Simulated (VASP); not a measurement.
# AlNi (P4/mmm) in VASP: further runs

AlNi is run at these levels: LDA; tasks: elastic constants, vibrations by perturbation theory.

Program: VASP 6.6.1. These are calculated values, not measurements. Logs are shortened: lines on timing, memory, paths and dates and some standing lists are left out, and cuts for length are marked.

**1. The cell of the first run**

The typed cell holds 2 atoms: a = 2.832 Å, b = 2.832 Å, c = 2.835 Å, α = 90.00°, β = 90.00°, γ = 90.00°.

**2. Elastic constants, LDA**

Input file INCAR:

```
SYSTEM = AlNi
ALGO = Fast
EDIFF = 1E-8
ENCUT = 600
IBRION = 6
ISIF = 3
ISMEAR = -1
LASPH = .True.
LCHARG = .False.
LREAL = .False.
LWAVE = .False.
NBANDS = 14
NELM = 100
NFREE = 2
NSW = 1
POTIM = 0.015
PREC = Accurate
SIGMA = 0.15
```

Input file KPOINTS:

```
k-points
0
Gamma
  5 5 4
  0 0 0
```

Input file POSCAR:

```
AlNi
1.0
    2.0028655982     -2.0028644324      0.0000000000
    2.0028655982      2.0028644324      0.0000000000
    0.0000000000      0.0000000000      2.8351334304
Al Ni
1 1
Direct
    0.0000000000      0.0000000000      0.0000000000
    0.5000000000      0.5000000000      0.5000000000
```

Potentials or basis: VASP PAW LDA potentials, release 64 (Al, Ni).

Run with:

```bash
> cat potpaw_LDA.64/Al/POTCAR potpaw_LDA.64/Ni/POTCAR > POTCAR
> mpirun -np 1 vasp_std > vasp.out
```

OUTCAR:

```text
SYSTEM = AlNi
   EDIFF = 1E-8
   ENCUT = 600
   IBRION = 6
   ISIF = 3
   ISMEAR = -1
   LASPH = .True.
   LREAL = .False.
   NELM = 100
   NFREE = 2
   NSW = 1
   POTIM = 0.015
   PREC = Accurate

 ion  position               nearest neighbor table
   1  0.000  0.000  0.000-   2 2.45   2 2.45   2 2.45   2 2.45   2 2.45   2 2.45   2 2.45   2 2.45

   2  0.500  0.500  0.500-   1 2.45   1 2.45   1 2.45   1 2.45   1 2.45   1 2.45   1 2.45   1 2.45

  LATTYP: Found a simple tetragonal cell.
 ALAT       =     2.8324788682
 C/A-ratio  =     1.0009371869

  Lattice vectors:

 A1 = (   2.0028655982,  -2.0028644324,   0.0000000000)
 A2 = (   2.0028655982,   2.0028644324,   0.0000000000)
 A3 = (   0.0000000000,   0.0000000000,   2.8351334304)

Analysis of symmetry for initial positions (statically):
=====================================================================
 Subroutine PRICEL returns:
 Original cell was already a primitive cell.

 Routine SETGRP: Setting up the symmetry group for a
 simple tetragonal supercell.

 Subroutine GETGRP returns: Found 16 space group operations
 (whereof 16 operations were pure point group operations)
 out of a pool of 16 trial point group operations.

The static configuration has the point symmetry D_4h.

Analysis of symmetry for dynamics (positions and initial velocities):
=====================================================================
 Subroutine PRICEL returns:
 Original cell was already a primitive cell.

 Routine SETGRP: Setting up the symmetry group for a
 simple tetragonal supercell.

 Subroutine GETGRP returns: Found 16 space group operations
 (whereof 16 operations were pure point group operations)
 out of a pool of 16 trial point group operations.

The dynamic configuration has the point symmetry D_4h.

 Subroutine INISYM returns: Found 16 space group operations
 (whereof 16 operations are pure point group operations),
 and found     1 'primitive' translations

----------------------------------------------------------------------------------------

                                     Primitive cell

  volume of cell :      22.7461

  direct lattice vectors                    reciprocal lattice vectors
     2.002865598 -2.002864432  0.000000000     0.249642313 -0.249642458  0.000000000
     2.002865598  2.002864432  0.000000000     0.249642313  0.249642458  0.000000000
     0.000000000  0.000000000  2.835133430     0.000000000  0.000000000  0.352717085

  length of vectors
     2.832478868  2.832478868  2.835133430     0.353047647  0.353047647  0.352717085

  position of ions in fractional coordinates (direct lattice)
     0.000000000  0.000000000  0.000000000
     0.500000000  0.500000000  0.500000000

  ion indices of the primitive-cell ions
   primitive index   ion index
                 1           1
                 2           2

----------------------------------------------------------------------------------------

 KPOINTS: k-points

Automatic generation of k-mesh.
 Grid dimensions read from file:
 generate k-points for:    5    5    4

 Generating k-lattice:

  Cartesian coordinates                     Fractional coordinates (reciprocal lattice)
[... 79 lines left out ...]
   LHFCALC =     F    Hartree Fock is set to
   AEXX    =    0.0000 exact exchange contribution
   IVDW    =     0    specifies the selected vdW correction
   LEPSILON=     F    determine dielectric tensor
   LRPA    =     F    only Hartree local field effects (RPA)
 finite differences with symmetry
 non-spin polarized calculation
 RMM-DIIS sequential band-by-band and
  energy-cutoff  :      600.00
  volume of cell :       22.75
 maximum number of plane-waves:       772
 NGX is ok and might be reduce to    24
   NGX = 11   NGY = 11   NGZ = 11

--------------------------------------- Ionic step        1  -------------------------------------------

 number of electron      12.9999994 magnetization

 Free energy of the ion-electron system (eV)
  ---------------------------------------------------
  ext. energy  EPLUGINS =         0.00000000
  ---------------------------------------------------
  free energy    TOTEN  =       -12.24526254 eV

  energy without entropy =      -12.18730926  energy(sigma->0) =      -12.21628590

------------------------ aborting loop because EDIFF is reached ----------------------------------------

  FORCE on cell =-STRESS in cart. coord.  units (eV):
  Direction    XX          YY          ZZ          XY          YZ          ZX
  --------------------------------------------------------------------------------------
  -------------------------------------------------------------------------------------
  Total        0.2316774      0.2316771     -0.2421109      0.0000000      0.0000000      0.0000000
  in kB       16.3187695     16.3187505    -17.0536815      0.0000000      0.0000000      0.0000000
  external PRESSURE =       5.1946128 kB  Pullay stress =       0.0000000 kB
[... 89 lines left out ...]
  FREE ENERGIE OF THE ION-ELECTRON SYSTEM (eV)
  ---------------------------------------------------
  free  energy   TOTEN  =       -12.2361195108 eV

  energy  without entropy=      -12.1779502504  energy(sigma->0) =      -12.20703488

[... ionic steps 4 to 18 ...]

--------------------------------------- Ionic step       19  -------------------------------------------

 number of electron      12.9999997 magnetization

------------------------ aborting loop because EDIFF is reached ----------------------------------------
[... 67 lines left out ...]
--------------------------------------- Ionic step       21  -------------------------------------------

 number of electron      12.9999996 magnetization

 Free energy of the ion-electron system (eV)
  ---------------------------------------------------
  ext. energy  EPLUGINS =         0.00000000
  ---------------------------------------------------
  free energy    TOTEN  =       -12.24453536 eV

  energy without entropy =      -12.18655394  energy(sigma->0) =      -12.21554465

 E-fermi :  10.4699     XC(G=0): -12.5444

 val. band max:       10.4281736836   @ k =   0.4000   0.2000   0.2500
 cond. band min:      10.8357001775   @ k =   0.4000   0.4000   0.2500
 fundamental gap:      0.4075264939
 Fermi energy:        10.4699355962

 k-point     1 :       0.0000    0.0000    0.0000
  band No.  band energies     occupation
      1      -1.0262      2.00000
      2       6.9544      2.00000
      3       6.9590      2.00000
      4       8.7834      1.99997
      5       8.7834      1.99997
      6       8.7850      1.99997
      7      16.0877      0.00000
      8      16.1217      0.00000
      9      16.1217      0.00000
     10      18.8158      0.00000
     11      18.8209      0.00000
     12      24.9050      0.00000
     13      31.8078      0.00000
     14      31.8088      0.00000
[... 316 lines left out ...]
  FREE ENERGIE OF THE ION-ELECTRON SYSTEM (eV)
  ---------------------------------------------------
  free  energy   TOTEN  =       -12.2445353584 eV

  energy  without entropy=      -12.1865539413  energy(sigma->0) =      -12.21554465

 INTERNAL STRAIN TENSORS FROM STRAINED CELLS
 ============================================

 INTERNAL STRAIN TENSOR FOR ION    1 for displacements in x,y,z  (eV/Angst):
          X           Y           Z          XY          YZ          ZX
  --------------------------------------------------------------------------------
  x    -0.00000    -0.00000     0.00000    -0.00000     0.00000    -0.00000
  y     0.00000     0.00000     0.00000     0.00000    -0.00000     0.00000
  z     0.00000     0.00000     0.00000     0.00000     0.00000     0.00000

 INTERNAL STRAIN TENSORS FROM DISPLACED ATOMS
 ============================================

 INTERNAL STRAIN TENSOR FOR ION    1 for displacements in x,y,z  (eV/Angst):
          X           Y           Z          XY          YZ          ZX
  --------------------------------------------------------------------------------
  x     0.00000     0.00000     0.00000     0.00000     0.00000     0.00000
  y     0.00000     0.00000     0.00000     0.00000     0.00000     0.00000
  z     0.00000     0.00000     0.00000     0.00000     0.00000     0.00000

 INTERNAL STRAIN TENSOR FOR ION    2 for displacements in x,y,z  (eV/Angst):
          X           Y           Z          XY          YZ          ZX
  --------------------------------------------------------------------------------
  x     0.00000     0.00000     0.00000     0.00000     0.00000     0.00000
  y     0.00000     0.00000     0.00000     0.00000     0.00000     0.00000
  z     0.00000     0.00000     0.00000     0.00000     0.00000     0.00000

 Eigenvectors and eigenvalues of the dynamical matrix
 ----------------------------------------------------

   1 f  =    9.297513 THz    58.417998 2PiTHz  310.131654 cm-1    38.451407 meV
             X         Y         Z           dx          dy          dz
      0.000000  0.000000  0.000000     0.827697    0.000000    0.000000
      2.002866  0.000000  1.417567    -0.561175    0.000000    0.000000
[... 21 lines left out ...]
   6 f/i=    0.000929 THz     0.005839 2PiTHz    0.030997 cm-1     0.003843 meV
             X         Y         Z           dx          dy          dz
      0.000000  0.000000  0.000000     0.000000    0.000000   -0.561276
      2.002866  0.000000  1.417567     0.000000    0.000000   -0.827629

--------------------------------------------------------------------------------------------------------

 ELASTIC MODULI CONTR FROM IONIC RELAXATION (kBar)
 Direction    XX          YY          ZZ          XY          YZ          ZX
 --------------------------------------------------------------------------------
 XX           0.0000      0.0000      0.0000      0.0000      0.0000      0.0000
 YY           0.0000      0.0000      0.0000      0.0000      0.0000      0.0000
 ZZ           0.0000      0.0000      0.0000      0.0000      0.0000      0.0000
 XY           0.0000      0.0000      0.0000      0.0000      0.0000      0.0000
 YZ           0.0000      0.0000      0.0000      0.0000      0.0000      0.0000
 ZX           0.0000      0.0000      0.0000      0.0000      0.0000      0.0000
 --------------------------------------------------------------------------------

 TOTAL ELASTIC MODULI (kBar)
 Direction    XX          YY          ZZ          XY          YZ          ZX
 --------------------------------------------------------------------------------
 XX        3421.7163    860.0946   1349.0006      0.0000      0.0000     -0.0000
 YY         860.0946   3421.7083   1348.9991      0.0000      0.0000      0.0000
 ZZ        1349.0006   1348.9991   2905.6172      0.0000      0.0000     -0.0000
 XY           0.0000      0.0000      0.0000    358.1852      0.0000      0.0000
 YZ           0.0000      0.0000      0.0000      0.0000   1371.5792      0.0000
 ZX          -0.0000      0.0000     -0.0000      0.0000      0.0000   1371.5808
 --------------------------------------------------------------------------------
```

Wall time 82 s (1 thread of Intel Xeon 6975P-C (Granite Rapids), shared host); peak memory 0.15 GiB.

Results:

| Quantity | Value |
| --- | --- |
| Voigt bulk modulus | 188 GPa |
| Highest phonon frequency at Γ, LO-TO splitting left out | 310 cm⁻¹ |

Phonon frequencies in cm⁻¹ (negative: imaginary):
```
              q point        frequencies
(0.000, 0.000, 0.000)  0 0 0 309 310 310
```

Elastic tensor in Voigt notation (GPa, in the Cartesian axes of the cell as first typed):
```
344  88 135   0   0   0
 88 344 135   0   0   0
135 135 289   0   0   0
  0   0   0 137   0   0
  0   0   0   0 137   0
  0   0   0   0   0  36
```

Clamped-ion elastic tensor (GPa):
```
344  88 135   0   0   0
 88 344 135   0   0   0
135 135 289   0   0   0
  0   0   0 137   0   0
  0   0   0   0 137   0
  0   0   0   0   0  36
```

On the elastic constants: the pressures along x, y and z are 1.6, 1.6 and −1.7 GPa, from the first "in kB" line of OUTCAR. By the convention of its IBRION = 6 tables, VASP leaves the pressure out of the nine constants of the upper-left block (C11, C12, …, C33). The slopes of stress against strain, which give the moduli and decide stability, include it. So each of those nine had the mean of the pressures along its two axes added, and the others, such as C44, are unchanged. For a stress that isn't hydrostatic this is approximate, and the constants may still be off by about 3.3 GPa. That makes C11 344 GPa in place of 342, and the Voigt bulk modulus 188 GPa in place of 187. The table in the OUTCAR excerpt is as VASP printed it.

Caveat: the k points lie up to 0.55 Å⁻¹ apart. Spin polarisation is off, so any magnetic state and its effect on volume and gap are missing.

**3. Elastic constants, LDA**

Input file INCAR:

```
SYSTEM = AlNi
PREC = Accurate
ENCUT = 600
EDIFF = 1E-8
ISMEAR = -1
SIGMA = 0.15
LREAL = .FALSE.
LASPH = .TRUE.
NELM = 60
ALGO = Fast
ISIF = 3
LWAVE = .FALSE.
LCHARG = .TRUE.
IBRION = 6
NFREE = 2
POTIM = 0.015
NSW = 1
```

Input file KPOINTS:

```
Automatic mesh
0
G
  6 6 5
  0 0 0
```

POSCAR is that of step 2.

Potentials or basis: VASP PAW LDA potentials, release 64 (Al, Ni).

Run with:

```bash
> cat potpaw_LDA.64/Al/POTCAR potpaw_LDA.64/Ni/POTCAR > POTCAR
> mpirun -np 1 vasp_std > vasp.out
```

It took 80 s on 1 thread of Intel Xeon 6975P-C (Granite Rapids), shared host; peak memory 0.17 GiB.

The run converged. Its results:

```
Voigt bulk modulus                                      : 187 GPa
Highest phonon frequency at Γ, LO-TO splitting left out : 313 cm⁻¹
```

Phonon frequencies in cm⁻¹ (negative: imaginary):
```tsv
q point	frequencies
(0.000, 0.000, 0.000)	0 0 0 308 308 313
```

Elastic tensor in Voigt notation (GPa, in the Cartesian axes of the cell as first typed):
```
316  64 170   0   0   0
 64 316 170   0   0   0
170 170 245   0   0   0
  0   0   0 125   0   0
  0   0   0   0 125   0
  0   0   0   0   0  10
```

Clamped-ion elastic tensor (GPa):
```
316  64 170   0   0   0
 64 316 170   0   0   0
170 170 245   0   0   0
  0   0   0 125   0   0
  0   0   0   0 125   0
  0   0   0   0   0  10
```

On the elastic constants: here the pressures along x, y and z are −0.55, −0.55 and 2.8 GPa, so each of the nine constants of the upper-left block (C11, C12, …, C33) had the mean of the pressures along its two axes added. For a stress that isn't hydrostatic this is approximate, and the constants may still be off by about 3.3 GPa.

Caveat: the k points lie up to 0.44 Å⁻¹ apart. Spin polarisation is off, so any magnetic state and its effect on volume and gap are missing.

**4. Vibrations by perturbation theory, LDA**

This run uses another cell than the first one, of 10.83 Å³/atom, 0.953 times its volume.

Input file INCAR:

```
PREC     = Accurate       # precision mode
ENCUT    = 520            # plane-wave cutoff, eV
EDIFF    = 1E-8           # SCF threshold, eV
ISMEAR   = -1             # smearing method
SIGMA    = 0.15           # smearing width, eV
LREAL    = False          # projectors in reciprocal space
LASPH    = True           # aspherical terms in the spheres
NELM     = 100            # most SCF steps
ALGO     = Normal         # electronic algorithm
ISIF     = 2              # what is computed and relaxed
LWAVE    = False          # write WAVECAR
LCHARG   = True           # write CHGCAR
GGA      = CA             # functional
NBANDS   = 14             # bands
IBRION   = 8              # ionic algorithm
NSW      = 1              # ionic steps
```

Input file KPOINTS:

```
regular mesh
0
Gamma
  16 16 14
```

Input file POSCAR:

```
AlNi
1.0
    1.9706064024     -1.9706064024      0.0000000000
    1.9706064024      1.9706064024      0.0000000000
    0.0000000000      0.0000000000      2.7898086312
Al Ni
1 1
Direct
    0.0000000000      0.0000000000      0.0000000000
    0.5000000000      0.5000000000      0.5000000000
```

Potentials or basis: VASP PAW LDA potentials, release 64 (Al, Ni).

Run with:

```bash
> cat potpaw_LDA.64/Al/POTCAR potpaw_LDA.64/Ni/POTCAR > POTCAR
> mpirun -np 1 vasp_std > vasp.out
```

OUTCAR:

```text
PREC = Accurate
   ENCUT = 520
   EDIFF = 1E-8
   ISMEAR = -1
   LREAL = False
   LASPH = True
   NELM = 100
   ISIF = 2
   GGA = CA
   IBRION = 8
   NSW = 1

 ion  position               nearest neighbor table
   1  0.000  0.000  0.000-   2 2.41   2 2.41   2 2.41   2 2.41   2 2.41   2 2.41   2 2.41   2 2.41

   2  0.500  0.500  0.500-   1 2.41   1 2.41   1 2.41   1 2.41   1 2.41   1 2.41   1 2.41   1 2.41

  LATTYP: Found a simple tetragonal cell.
 ALAT       =     2.7868583004
 C/A-ratio  =     1.0010586584

  Lattice vectors:

 A1 = (   1.9706064024,  -1.9706064024,   0.0000000000)
 A2 = (   1.9706064024,   1.9706064024,   0.0000000000)
 A3 = (   0.0000000000,   0.0000000000,   2.7898086312)

Analysis of symmetry for initial positions (statically):
=====================================================================
 Subroutine PRICEL returns:
 Original cell was already a primitive cell.

 Routine SETGRP: Setting up the symmetry group for a
 simple tetragonal supercell.

[... 646 lines left out ...]
 INTERNAL STRAIN TENSOR  FOR ION    2  DIRECTION 3   (eV/Angst):
 -----------------------------------------------------------------------------
     0.01017  0.00000  0.00000
     0.00000  0.01017  0.00000
     0.00000  0.00000  0.03089

 INTERNAL STRAIN TENSOR FOR ION    2 for displacements in x,y,z  (eV/Angst):
          X           Y           Z          XY          YZ          ZX
  --------------------------------------------------------------------------------
  x     0.00000     0.00000     0.00000     0.00000     0.00000     0.00000
  y     0.00000     0.00000     0.00000     0.00000     0.00000     0.00000
  z     0.00000     0.00000     0.00000     0.00000     0.00000     0.00000

 SECOND DERIVATIVES (NOT SYMMETRIZED)
 ------------------------------------
               1X          1Y          1Z          2X          2Y          2Z
  1X    -7.833753    0.000000    0.000000    7.833753    0.000000    0.000000
  1Y     0.000000   -7.833753    0.000000    0.000000    7.833753    0.000000
  1Z    -0.000000    0.000000   -7.842161    0.000000   -0.000000    7.842161
  2X     7.819825    0.000000    0.000000   -7.819825    0.000000    0.000000
  2Y     0.000000    7.819825    0.000000    0.000000   -7.819825    0.000000
  2Z     0.000000    0.000000    7.825487    0.000000    0.000000   -7.825487

 Eigenvectors and eigenvalues of the dynamical matrix
 ----------------------------------------------------

   1 f  =   10.179561 THz    63.960068 2PiTHz  339.553606 cm-1    42.099263 meV
             X         Y         Z           dx          dy          dz
      0.000000  0.000000  0.000000     0.000000   -0.000000   -0.827962
      1.970606  0.000000  1.394904     0.000000    0.000000    0.560784
[... 21 lines left out ...]
   6 f/i=    0.005030 THz     0.031605 2PiTHz    0.167785 cm-1     0.020803 meV
             X         Y         Z           dx          dy          dz
      0.000000  0.000000  0.000000     0.000000    0.000000    0.560784
      1.970606  0.000000  1.394904     0.000000    0.000000    0.827962

--------------------------------------------------------------------------------------------------------

 ELASTIC MODULI CONTR FROM IONIC RELAXATION (kBar)
 Direction    XX          YY          ZZ          XY          YZ          ZX
 --------------------------------------------------------------------------------
 XX           0.0000      0.0000      0.0000      0.0000      0.0000      0.0000
 YY           0.0000      0.0000      0.0000      0.0000      0.0000      0.0000
 ZZ           0.0000      0.0000      0.0000      0.0000      0.0000      0.0000
 XY           0.0000      0.0000      0.0000      0.0000      0.0000      0.0000
 YZ           0.0000      0.0000      0.0000      0.0000      0.0000      0.0000
 ZX           0.0000      0.0000      0.0000      0.0000      0.0000      0.0000
 --------------------------------------------------------------------------------
```

Wall time 14 min (1 thread of Intel Xeon 8259CL, shared host); peak memory 0.67 GiB.

What came out:

| Item | Value |
| --- | --- |
| Highest phonon frequency at Γ, LO-TO splitting left out | 340 cm⁻¹ |

Phonon frequencies in cm⁻¹ (negative: imaginary):
| q point | frequencies |
| --- | --- |
| (0.000, 0.000, 0.000) | 0 0 0 339 339 340 |

Caveat: the cell wasn't relaxed at this level first, which shifts response properties. Spin polarisation is off, so any magnetic state and its effect on volume and gap are missing.
